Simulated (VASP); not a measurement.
Runs of VASP 6.6.1 on Te. It takes space group P3_121 (No. 152, trigonal). Conventional cell: a = 4.530 Å, b = 4.530 Å, c = 5.937 Å, α = 90.00°, β = 90.00°, γ = 120.00°. Within 3.8 Å of Te (site symmetry 2) lie 6 Te at 2.89 to 3.51 Å. 

```csv
smearing,gap on the mesh (eV),pressure (GPa),largest force (eV/Å)
methfessel-paxton 0.03 eV,0.46,0.0,-
methfessel-paxton 0.2 eV,0.46,0.0,-
methfessel-paxton 1 eV,0.46,-0.4,0.02
methfessel-paxton 0.6 eV,0.46,-0.1,0.02
gaussian 0.6 eV,0.46,(a),0.09
gaussian 0.3 eV,0.46,0.0,0.01
```

Alike in all rows: task single point; level PBE; potentials or basis VASP PAW PBE potentials, release 64 (Te); no spin polarisation; cell as given; k mesh 8 × 8 × 6; cutoff (eV) 500.

Task: Fill in the values left out.

Result: (a) 0.1.

Caveats: spin-orbit coupling is left out, which moves the levels of the heavy elements; so wide a smearing shifts energies and pressures (at least some runs).

A k mesh can miss the band edges, and the runs leave out spin-orbit coupling on Te.

Time and hardware: 6 timed runs behind this (PBE single point; inputs of 3 atoms) needed 40 s to 1.8 min of wall time each (median 70 s), on one MPI rank of various AMD EPYC and Intel Xeon processors. Launch command: `mpirun -np 1 vasp_std > vasp.out`. The hosts were shared, so the times are rough.
